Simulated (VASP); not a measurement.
Write the native input for VASP 6.6.1 that does the following.

| Property | Result |
| --- | --- |
| Task | single point |
| Functional | PBE |
| Potentials or basis | VASP PAW PBE potentials, release 64 (Sn_d, O) |
| Cutoff | 520 eV |
| k mesh | 3 × 3 × 3 |
| Occupations | gaussian, width 0.02 eV |
| Spin | no spin polarisation |
| Dipole correction | no |
| Further INCAR settings | ALGO = Normal; EDIFF = 1e-06; NBANDS = 67 |

The structure of Sn4O9 (a cell with a defect) lies in POSCAR:

```
Sn4O9
1.0
    0.0000000000      4.8271903414     -3.2381522502
    0.0000000000     -4.8271903414     -3.2381522502
   -4.8271903414      0.0000000000      3.2381522502
Sn O
4 9
Direct
    0.2615891870      0.7494091885      0.5114681265
    0.7485787260      0.2494274952      0.4984725751
    0.0032327030      0.0092471748     -0.0003623226
    0.4899520269      0.4896060699     -0.0066954062
    0.5667522988      0.7494088624      0.8166259711
    0.0548955014      0.2494401399      0.8047867859
    0.9971831280      0.8987455346      0.3047801922
    0.4438505136      0.2494225061      0.1937338149
    0.5064012736      0.1824244073      0.6953398898
    0.0027736856      0.6976304786      0.6961001664
    0.4980334496      0.8012230685      0.3044682095
    0.0124561464      0.3163969269      0.3233060828
   -0.0943961372      0.6000566942      0.0977529301
```

The input as run:

INCAR

```
  ALGO = Normal
  EDIFF = 1E-6
  ENCUT = 520
  GGA = PE
  ISIF = 2
  ISMEAR = 0
  LASPH = T
  LCHARG = F
  LREAL = F
  LWAVE = F
  NBANDS = 67
  NELM = 100
  PREC = Accurate
  SIGMA = 0.02
```

KPOINTS

```
k-points
0
Gamma
  3 3 3
```

Potentials or basis: VASP PAW PBE potentials, release 64 (Sn_d, O).

Command:

```sh
$ cat potpaw_PBE.64/Sn_d/POTCAR potpaw_PBE.64/O/POTCAR > POTCAR
$ mpirun -np 1 vasp_std > vasp.out
```

It gave:

The pressure is 8.7 GPa and the largest force is 0.455 eV/Å. The band gap on the k mesh is 0.62 eV.

Caveat: the k points lie up to 0.45 Å⁻¹ apart; spin-orbit coupling is left out, which moves the levels of the heavy elements.

Run time: 3.3 min on 1 thread of Intel(R) Xeon(R) Platinum 8259CL CPU @ 2.50GHz (Skylake/Cascade Lake), on a shared host, peak memory 0.34 GiB.
